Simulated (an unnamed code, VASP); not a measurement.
## Two plane-wave programs on Zr2C

```
CELL_PARAMETERS angstrom
1.66875 0.96345 5.37386
-1.66875 0.96345 5.37386
0.00000 -1.92690 5.37386
ATOMIC_POSITIONS crystal
Zr 0.24456 0.24456 0.24456
Zr 0.75544 0.75544 0.75544
C 0.50000 0.50000 0.50000
```

Alike in both runs: task relaxation of cell and atoms; functional PBE; k mesh 15 × 15 × 15; occupations gaussian, width 0.1 eV; no spin polarisation.

|  | VASP | unnamed code |
| --- | --- | --- |
| version | VASP 6.6.1 | unnamed code |
| potentials or method | VASP PAW PBE potentials, release 64 (Zr_sv, C) | scalar-relativistic, plane waves, PAW |
| plane-wave cutoff (eV) | 600 | 420 |
| valence electrons in the cell | 28 | 28 |

```csv
,VASP,unnamed code,unnamed code less VASP
"gap on the k mesh at the Fermi level, each at its own relaxed structure (eV)",none,none,-
relaxed volume (Å³/atom),17.29,17.30,+0.015
relaxed length of the cell vector where the two differ most in proportion (Å),5.717,5.717,0.0000
```

A gap of «none» marks a metal or a gap that the smearing closes.

Time and hardware:

- unnamed code: 82 s of wall time on 1 thread (processor not recorded), started by `dft run input.yaml --threads 1 --pin off --max-ram 1331MiB --backend cpu --events-out ev --progress --plain --runs-dir out`.

Each time is that of a single run on a shared host, so it is rough. The unnamed code's time covers its whole relaxation, of 5 steps. The unnamed code was a development build. These times show the scale of the cost.
